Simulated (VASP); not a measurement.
# FeCo3 (Pm-3m) in VASP: further runs

FeCo3 is run at these levels: r2SCAN; tasks: single point.

All numbers are computed with VASP 6.6.1; they aren't measurements. Logs are shortened: lines on timing, memory, paths and dates and some standing lists are left out, and cuts for length are marked.

### 1 The cell of the first run

Symmetry: Pm-3m, No. 221, cubic system. Conventional cell: a = 3.411 Å, b = 3.411 Å, c = 3.411 Å, α = 90.00°, β = 90.00°, γ = 90.00°. Within 3.2 Å of Fe (site symmetry m-3m) lie 12 Co at 2.41 Å. Within 3.2 Å of Co (site symmetry 4/mmm) lie 4 Fe at 2.41 Å and 8 Co at 2.41 Å.

### 2 Single point, r2SCAN

The input, POSCAR:

```
FeCo3
1.0
    3.4111504677      0.0000000000      0.0000000000
    0.0000000000      3.4111504677      0.0000000000
    0.0000000000      0.0000000000      3.4111504677
Fe Co
1 3
Direct
    0.0000000000      0.0000000000      0.0000000000
    0.5000000000      0.5000000000      0.0000000000
    0.5000000000      0.0000000000      0.5000000000
    0.0000000000      0.5000000000      0.5000000000
```

The input, INCAR.step1:

```
SYSTEM = FeCo3
PREC = Accurate ; ENCUT = 520
ISMEAR = 0 ; SIGMA = 0.1
LREAL = .FALSE. ; LASPH = .TRUE.
NELM = 100 ; NBANDS = 26
GGA = PE ; ALGO = Normal
EDIFF = 1E-4 ; LWAVE = .TRUE.
LCHARG = .FALSE.
```

The input, INCAR.step2:

```
SYSTEM = FeCo3
PREC = Accurate ; ENCUT = 520
EDIFF = 1E-6 ; ISMEAR = 0
SIGMA = 0.1 ; LREAL = .FALSE.
LASPH = .TRUE. ; NELM = 100
ALGO = Normal ; ISIF = 2
LWAVE = .FALSE. ; LCHARG = .FALSE.
METAGGA = R2SCAN ; LMIXTAU = .TRUE.
NBANDS = 26 ; ISTART = 1
```

The input, KPOINTS:

```
regular mesh
0
G
  12 12 12
  0 0 0
```

Potentials or basis: VASP PAW PBE potentials, release 64 (Fe, Co).

The run is started by

```bash
> cat potpaw_PBE.64/Fe/POTCAR potpaw_PBE.64/Co/POTCAR > POTCAR
> cp INCAR.step1 INCAR
> mpirun -np 1 vasp_std > vasp.out
> cp INCAR.step2 INCAR
> mpirun -np 1 vasp_std > vasp.out
```

OUTCAR:

```text
SYSTEM = FeCo3
   PREC = Accurate
   ENCUT = 520
   EDIFF = 1E-6
   ISMEAR = 0
   LREAL = .FALSE.
   LASPH = .TRUE.
   NELM = 100
   ISIF = 2
   METAGGA = R2SCAN
   ISTART = 1

 ion  position               nearest neighbor table
   1  0.000  0.000  0.000-   2 2.41   3 2.41   4 2.41   3 2.41   4 2.41   2 2.41   4 2.41   4 2.41
                             2 2.41   3 2.41   3 2.41   2 2.41
   2  0.500  0.500  0.000-   1 2.41   3 2.41   4 2.41   3 2.41   4 2.41   1 2.41   3 2.41   3 2.41
                             1 2.41   4 2.41   4 2.41   1 2.41
   3  0.500  0.000  0.500-   1 2.41   2 2.41   4 2.41   1 2.41   2 2.41   2 2.41   4 2.41   2 2.41
                             1 2.41   4 2.41   1 2.41   4 2.41
   4  0.000  0.500  0.500-   1 2.41   2 2.41   3 2.41   1 2.41   2 2.41   1 2.41   3 2.41   1 2.41
                             2 2.41   3 2.41   2 2.41   3 2.41

  LATTYP: Found a simple cubic cell.
 ALAT       =     3.4111504677

  Lattice vectors:

 A1 = (   3.4111504677,   0.0000000000,   0.0000000000)
 A2 = (   0.0000000000,   3.4111504677,   0.0000000000)
 A3 = (   0.0000000000,   0.0000000000,   3.4111504677)

Analysis of symmetry for initial positions (statically):
=====================================================================
 Subroutine PRICEL returns:
 Original cell was already a primitive cell.

 Routine SETGRP: Setting up the symmetry group for a
 simple cubic supercell.

 Subroutine GETGRP returns: Found 48 space group operations
 (whereof 48 operations were pure point group operations)
 out of a pool of 48 trial point group operations.

The static configuration has the point symmetry O_h .

Analysis of symmetry for dynamics (positions and initial velocities):
=====================================================================
 Subroutine PRICEL returns:
 Original cell was already a primitive cell.

 Routine SETGRP: Setting up the symmetry group for a
 simple cubic supercell.

 Subroutine GETGRP returns: Found 48 space group operations
 (whereof 48 operations were pure point group operations)
 out of a pool of 48 trial point group operations.

The dynamic configuration has the point symmetry O_h .

 Subroutine INISYM returns: Found 48 space group operations
 (whereof 48 operations are pure point group operations),
 and found     1 'primitive' translations

----------------------------------------------------------------------------------------

                                     Primitive cell

  volume of cell :      39.6920

  direct lattice vectors                    reciprocal lattice vectors
     3.411150468  0.000000000  0.000000000     0.293156227  0.000000000  0.000000000
     0.000000000  3.411150468  0.000000000     0.000000000  0.293156227  0.000000000
     0.000000000  0.000000000  3.411150468     0.000000000  0.000000000  0.293156227

  length of vectors
     3.411150468  3.411150468  3.411150468     0.293156227  0.293156227  0.293156227

  position of ions in fractional coordinates (direct lattice)
     0.000000000  0.000000000  0.000000000
     0.500000000  0.500000000  0.000000000
     0.500000000  0.000000000  0.500000000
     0.000000000  0.500000000  0.500000000

  ion indices of the primitive-cell ions
   primitive index   ion index
                 1           1
                 2           2
                 3           3
                 4           4

----------------------------------------------------------------------------------------

 KPOINTS: regular mesh

Automatic generation of k-mesh.
 Grid dimensions read from file:
 generate k-points for:   12   12   12

 Generating k-lattice:

  Cartesian coordinates                     Fractional coordinates (reciprocal lattice)
     0.024429686  0.000000000  0.000000000     0.083333333  0.000000000  0.000000000
     0.000000000  0.024429686  0.000000000     0.000000000  0.083333333  0.000000000
     0.000000000  0.000000000  0.024429686     0.000000000  0.000000000  0.083333333

  Length of vectors
     0.024429686  0.024429686  0.024429686

  Shift w.r.t. Gamma in fractional coordinates (k-lattice)
     0.000000000  0.000000000  0.000000000

 Subroutine IBZKPT returns following result:
 ===========================================

 Found     84 irreducible k-points:

 Following reciprocal coordinates:
            Coordinates               Weight
  0.000000  0.000000  0.000000      1.000000
  0.083333  0.000000  0.000000      6.000000
  0.166667  0.000000  0.000000      6.000000
  0.250000  0.000000  0.000000      6.000000
  0.333333  0.000000  0.000000      6.000000
  0.416667  0.000000  0.000000      6.000000
[... 16 lines left out ...]
  0.333333  0.333333  0.000000     12.000000
  0.416667  0.333333  0.000000     24.000000
 [... further k-points ...]
   k-points           NKPTS =     84   k-points in BZ     NKDIM =     84   number of bands    NBANDS=     26
   number of dos      NEDOS =    301   number of ions     NIONS =      4
   total plane-waves  NPLWV =  21952
   dimension x,y,z NGX =    28 NGY =   28 NGZ =   28
   dimension x,y,z NGXF=    56 NGYF=   56 NGZF=   56
   ions per type =               1   3
   NGX,Y,Z   is equivalent  to a cutoff of  13.65, 13.65, 13.65 a.u.
   NGXF,Y,Z  is equivalent  to a cutoff of  27.29, 27.29, 27.29 a.u.
 SYSTEM =  FeCo3
   PREC   = accura    normal or accurate (medium, high low for compatibility)
   ISTART =      1    job   : 0-new  1-cont  2-samecut
   ICHARG =      0    charge: 1-file 2-atom 10-const
   ISPIN  =      1    spin polarized calculation?
   LNONCOLLINEAR =      F non collinear calculations
   LSORBIT =      F    spin-orbit coupling
   LASPH  =      T    aspherical Exc in radial PAW
   ENCUT  =  520.0 eV  38.22 Ry    6.18 a.u.   6.34  6.34  6.34*2*pi/ulx,y,z
   NELM   =    100;   NELMIN=  2; NELMDL=  0     # of ELM steps
   EDIFF  = 0.1E-05   stopping-criterion for ELM
   LREAL  =      F    real-space projection
   EDIFFG = 0.1E-04   stopping-criterion for IOM
   NSW    =      0    number of steps for IOM
   IBRION =     -1    ionic relax: 0-MD 1-quasi-New 2-CG
   NFREE  =      0    steps in history (QN), initial steepest desc. (CG)
   ISIF   =      2    stress and relaxation
   ISYM   =      2    0-nonsym 1-usesym 2-fastsym
   POTIM  = 0.5000    time-step for ionic-motion
   TEBEG  =    0.0;   TEEND  =   0.0 temperature during run
   PSTRESS=    0.0 pullay stress
   NELECT =      35.0000    total number of electrons
   NUPDOWN=      -1.0000    fix difference up-down
   EMIN   =  10.00;   EMAX   =-10.00  energy-range for DOS
   EFERMI =   0.00;   METHOD = LEGACY
   ISMEAR =     0;   SIGMA  =   0.10  broadening in eV -4-tet -1-fermi 0-gaus
   EFERMI_NEDOS =   21; number of points for ismear=-14 and -15
   IALGO  =     38    algorithm
   IMIX   =      4    mixing-type and parameters
     AMIX     =   0.40;   BMIX     =  1.00
     AMIX_MAG =   1.60;   BMIX_MAG =  1.00
  volume/ion in A,a.u.               =       9.92        66.96
  Fermi-wavevector in a.u.,A,eV,Ry     =   1.569869  2.966621 33.531387  2.464487
  Thomas-Fermi vector in A             =   2.671687
   LORBIT       =      0    0 simple, 1 ext, 2 COOP (PROOUT), +10 PAW based schemes
   METAGGA = R2SCAN    functional components
   LHFCALC =     F    Hartree Fock is set to
   AEXX    =    0.0000 exact exchange contribution
   IVDW    =     0    specifies the selected vdW correction
   LEPSILON=     F    determine dielectric tensor
   LRPA    =     F    only Hartree local field effects (RPA)
 non-spin polarized calculation
 Gauss-broadening in eV      SIGMA  =   0.10
  energy-cutoff  :      520.00
  volume of cell :       39.69
 maximum number of plane-waves:      1085
 NGX is ok and might be reduce to    28
   NGX = 13   NGY = 13   NGZ = 13

 number of electron      35.0000029 magnetization

 Free energy of the ion-electron system (eV)
  ---------------------------------------------------
  ext. energy  EPLUGINS =         0.00000000
  ---------------------------------------------------
  free energy    TOTEN  =       -51.82927344 eV

  energy without entropy =      -51.79266297  energy(sigma->0) =      -51.81096820

 E-fermi :  10.2497     XC(G=0): -15.2304

 val. band max:       10.2489022719   @ k =   0.4167   0.4167   0.0833
 cond. band min:      10.2529384064   @ k =   0.4167   0.0833   0.0833
 fundamental gap:      0.0040361345
 Fermi energy:        10.2496749837

 k-point     1 :       0.0000    0.0000    0.0000
  band No.  band energies     occupation
      1       0.5015      2.00000
      2       4.8511      2.00000
      3       4.8511      2.00000
      4       4.9124      2.00000
      5       5.6832      2.00000
      6       5.6832      2.00000
[... 18 lines left out ...]
     25      21.8958      0.00000
     26      21.8958      0.00000

 k-point     2 :       0.0833    0.0000    0.0000
  band No.  band energies     occupation
      1       0.6054      2.00000
      2       4.8800      2.00000
      3       4.9133      2.00000
      4       4.9631      2.00000
      5       5.7218      2.00000
      6       5.7263      2.00000
[... 18 lines left out ...]
     25      21.9030      0.00000
     26      21.9648      0.00000

 k-point     3 :       0.1667    0.0000    0.0000
  band No.  band energies     occupation
      1       0.9131      2.00000
      2       4.9278      2.00000
      3       5.0918      2.00000
      4       5.1286      2.00000
      5       5.8361      2.00000
      6       5.8558      2.00000
[... 18 lines left out ...]
     25      21.9260      0.00000
     26      21.9638      0.00000

 k-point     4 :       0.2500    0.0000    0.0000
  band No.  band energies     occupation
      1       1.4116      2.00000
      2       4.9325      2.00000
      3       5.3604      2.00000
      4       5.3846      2.00000
      5       6.0203      2.00000
      6       6.0721      2.00000
[... 18 lines left out ...]
     25      21.9591      0.00000
     26      21.9679      0.00000
[... 496 lines left out ...]
      1       4.3096      2.00000
      2       4.4000      2.00000
      3       6.4149      2.00000
      4       6.4591      2.00000
      5       6.8933      2.00000
      6       6.9244      2.00000
[... 18 lines left out ...]
     25      20.9502      0.00000
     26      21.0714      0.00000

 k-point    23 :       0.3333    0.3333    0.0000
  band No.  band energies     occupation
      1       3.4546      2.00000
      2       5.7821      2.00000
      3       5.8085      2.00000
      4       6.3538      2.00000
      5       6.5482      2.00000
      6       6.7301      2.00000
[... 18 lines left out ...]
     25      19.5359      0.00000
     26      23.2500      0.00000

 k-point    24 :       0.4167    0.3333    0.0000
  band No.  band energies     occupation
      1       4.1246      2.00000
      2       5.4254      2.00000
      3       6.1826      2.00000
      4       6.5362      2.00000
      5       6.6744      2.00000
      6       6.9155      2.00000
[... 18 lines left out ...]
     25      20.6457      0.00000
     26      23.1827      0.00000

 [... further k-points ...]
[... 5 lines left out ...]
  --------------------------------------------------------------------------------------
  -------------------------------------------------------------------------------------
  Total        0.0685240      0.0685240      0.0685240      0.0000000     -0.0000000      0.0000000
  in kB        2.7659923      2.7659923      2.7659923      0.0000000     -0.0000000      0.0000000
  external PRESSURE =       2.7659923 kB  Pullay stress =       0.0000000 kB

 VOLUME and BASIS-vectors are now :
 -----------------------------------------------------------------------------
  energy-cutoff  :      520.00
  volume of cell :       39.69
      direct lattice vectors                 reciprocal lattice vectors
     3.411150468  0.000000000  0.000000000     0.293156227  0.000000000  0.000000000
     0.000000000  3.411150468  0.000000000     0.000000000  0.293156227  0.000000000
     0.000000000  0.000000000  3.411150468     0.000000000  0.000000000  0.293156227

 POSITION                                       TOTAL-FORCE (eV/Angst)
 -----------------------------------------------------------------------------------
      0.00000      0.00000      0.00000         0.000000      0.000000      0.000000
      1.70558      1.70558      0.00000         0.000000      0.000000      0.000000
      1.70558      0.00000      1.70558         0.000000      0.000000      0.000000
      0.00000      1.70558      1.70558         0.000000      0.000000      0.000000
 -----------------------------------------------------------------------------------
    total drift:                                0.000000      0.000000      0.000000

  FREE ENERGIE OF THE ION-ELECTRON SYSTEM (eV)
  ---------------------------------------------------
  free  energy   TOTEN  =       -51.8292734379 eV

  energy  without entropy=      -51.7926629676  energy(sigma->0) =      -51.81096820
```

It took 3.1 min on 1 thread of Intel Xeon 6975P-C (Granite Rapids), shared host; peak memory 0.21 GiB.

What came out:

```
Free energy            : -51.8293 eV
Pressure               : 0.3 GPa
Band gap on the k mesh : zero (an odd number of electrons rules out a gap without spin polarisation)
```

Caveat: the PAW data sets were made with another functional, which shifts forces and pressure a little; the run has no spin polarisation. Spin polarisation is off, so any magnetic state and its effect on volume and gap are missing.

(Part 1 of 2 ends here.)
